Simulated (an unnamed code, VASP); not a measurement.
## One calculation of La6N, two programs

```xyz
7
Lattice="3.7267 0.0022 -0.0046 -1.8616 3.2272 -0.0022 -0.0246 -0.0264 18.8853" Properties=species:S:1:pos:R:3 pbc="T T T"
La   -0.0129    2.1447    7.8888
La    1.8599    1.0647   10.9984
La    0.0010    2.1500    1.4011
La    1.8366    1.0450   17.4652
La   -0.0097   -0.0187   13.9468
La   -1.8781    3.2254    4.9433
N    -0.0265   -0.0307   18.8818
```

Change from the starting cell: cell x1, atoms moved at random (sigma 0.05 Å) and cell strained at random (1.5 %), then relaxed without symmetry.

Alike in both runs: functional PBE; k mesh 6 × 6 × 2; occupations gaussian, width 0.2 eV; no spin polarisation.

The unnamed code relaxed the structure, and its values are those at the end. VASP's run is a single point on that final structure, the one shown.

```csv
,VASP,unnamed code
version,VASP 6.6.1,unnamed code
potentials or method,"VASP PAW PBE potentials, release 64 (La, N)","scalar-relativistic, plane waves, PAW"
plane-wave cutoff (eV),520,420
valence electrons in the cell,71,71
```

```tsv
	VASP	unnamed code	unnamed code less VASP
gap on the k mesh at the Fermi level (eV)	none	none	-
pressure (GPa)	-0.1	-0.1	-0.02
rms of the force components (eV/Å)	0.007	0.005	-0.0024
```

A gap of «none» marks a metal or a gap that the smearing closes.

Spin-orbit coupling is off throughout.

Cost of the runs:

|  | unnamed code | VASP |
| --- | --- | --- |
| wall time | 6.1 min | not given |
| run on | 1 thread | 1 core |
| processor | Intel Xeon at 2.5 GHz (Skylake/Cascade Lake) | Intel Xeon 8259CL |
| launch command | `dft run input.yaml --threads 1 --pin off --max-ram 2560MiB --backend cpu --events-out ev --progress --plain --runs-dir out` | `mpirun -np 1 vasp_std > vasp.out` |

Each time is that of a single run on a host shared with other jobs, which can slow it. The unnamed code's time covers its whole relaxation, of 5 steps. The unnamed code was a development build.
